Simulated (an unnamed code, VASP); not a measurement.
**CrTeS: VASP beside the unnamed code**

File POSCAR:

```
CrTeS
1.0
    3.2723003767      0.0000000000      0.0000000000
   -1.6361501883      2.8338952550      0.0000000000
    0.0000000000      0.0000000000     30.5502276784
Cr S Te
1 1 1
Direct
    0.3333333333      0.6666666667      0.2994642377
    0.6666666667      0.3333333333      0.3435830407
    0.6666666667      0.3333333333      0.2407431891
```

INCAR.step1

```
PREC = Accurate ; ENCUT = 520
ISMEAR = 0 ; SIGMA = 0.01
LREAL = False ; LASPH = True
NELM = 80 ; LDIPOL = True
IDIPOL = 3 ; DIPOL = 0.5 0.5 0.295
NBANDS = 19 ; GGA = PE
ALGO = Normal ; EDIFF = 1E-4
LWAVE = True ; LCHARG = False
```

File INCAR.step2:

```
PREC = Accurate ; ENCUT = 520
EDIFF = 1E-7 ; ISMEAR = 0
SIGMA = 0.01 ; LREAL = False
LASPH = True ; NELM = 80
ALGO = Normal ; ISIF = 2
LWAVE = False ; LCHARG = False
LDIPOL = True ; IDIPOL = 3
DIPOL = 0.5 0.5 0.295 ; METAGGA = R2SCAN
LMIXTAU = True ; NBANDS = 19
ISTART = 1
```

File KPOINTS:

```
regular mesh
0
Gamma
  12 12 1
```

Input for the unnamed code:

```yaml
crystal:
  lattice:
    - [3.2723003767, 0.0, 0.0]
    - [-1.6361501883, 2.833895255, 0.0]
    - [0.0, 0.0, 30.5502276784]
  atoms:
    - { symbol: Cr, position: [0.3333333333, 0.6666666667, 0.2994642377] }
    - { symbol: S, position: [0.6666666667, 0.3333333333, 0.3435830407] }
    - { symbol: Te, position: [0.6666666667, 0.3333333333, 0.2407431891] }
  periodic: [true, true, false]
kpoints:
  mp_grid: { grid: [12, 12, 1] }
  band_path:
    path: [[0.0, 0.0, 0.0], [0.5, 0.0, 0.0], [0.3333333333, 0.3333333333, 0.0]]
    npoints: 1
hamiltonian:
  xc: r2scan
scf:
  occupations: { method: fixed }
  n_extra_bands: 4
output:
  forces: true
  stress: true
  eigenvalues: true
  write_density: true
  write_potential: true
  elf: true
  volumetric_format: npy
```

Alike in both runs: task single point; functional r2SCAN; k mesh 12 × 12 × 1; no spin polarisation.

```csv
,VASP,unnamed code
version,VASP 6.6.1,unnamed code
potentials or method,"VASP PAW PBE potentials, release 64 (Cr_pv, S, Te)","plane waves, PAW"
plane-wave cutoff (eV),520,500
occupations,"gaussian, width 0.01 eV",fixed
valence electrons in the cell,24,36
```

```csv
,VASP,unnamed code,unnamed code less VASP
gap on the k mesh at the Fermi level (eV),0.24,0.24,-0.004
rms of the force components (eV/Å),0.010,0.001,-0.0086
```

VASP's potentials were made for PBE, not for r2SCAN. Atom by atom the forces differ by 0.011 eV/Å (rms over components). VASP's potentials hold 24 valence electrons a cell and the unnamed code's 36, so a difference there can come from the potentials and not from the codes. The unnamed code's warnings: xc potential rough in thin density.

Spin-orbit coupling is off throughout.

How long it took:

|  | VASP | unnamed code |
| --- | --- | --- |
| wall time | not given | 23 s |
| run on | 1 core | 4 threads |
| processor | Intel Xeon 6975P-C (Granite Rapids) | Intel Xeon at 2.5 GHz (Skylake/Cascade Lake) |
| launch command | `mpirun -np 1 vasp_std > vasp.out` | `dft run input.yaml --threads 4 --pin off --max-ram 5529MiB --backend cpu --events-out ev --progress --plain --runs-dir out` |

Each time is that of a single run on a shared host, so it is rough. A time includes anything else that the run computed. The unnamed code was a development build. These times show the scale of the cost.
